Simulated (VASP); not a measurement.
Crystal: Ga2SbP.

```xyz
4
Lattice="4.0855 0.0000 0.0000 -2.0428 3.5382 0.0000 0.0000 0.0000 6.7573" Properties=species:S:1:pos:R:3 pbc="T T T"
P     2.0428    1.1794   -0.0052
Sb    0.0000    2.3588    3.3610
Ga    2.0428    1.1794    4.3842
Ga    0.0000    2.3588    0.7068
```

Base run:

| Item | Value |
| --- | --- |
| Program | VASP 6.6.1 |
| Functional | PBE |
| Potentials or basis | VASP PAW PBE potentials, release 64 (P, Sb, Ga_d) |
| Cutoff | 500 eV |
| k mesh | 12 × 12 × 4 |
| Occupations | fermi-dirac, width 0.02 eV |
| Spin | no spin polarisation |

Its results: band gap on the k mesh zero (bands 18 and 19 overlap by 0.17 eV); pressure 2.1 GPa; largest force 0.068 eV/Å.

Task: The run is repeated on the same cell with these changes: functional from PBE to r2SCAN; cutoff from 500 eV to 550 eV. What comes out?

Result: Band gap on the k mesh zero (filled and empty bands touch); pressure 0.0 GPa; largest force 0.016 eV/Å.

Caveats: semilocal functionals underestimate gaps, and a narrow one can read as zero; spin-orbit coupling is left out, which moves the levels of the heavy elements; the PAW data sets were made with another functional, which shifts forces and pressure a little (at least some runs).

Wall times with 4 atoms in the input: PBE single point, 4.1 min; r2SCAN single point, 12 min. They ran on one MPI rank of Intel Xeon 8259CL. Launch command: `mpirun -np 1 vasp_std > vasp.out`. The times give a sense of scale, and aren't a controlled comparison. The hosts were shared, so the times are rough.
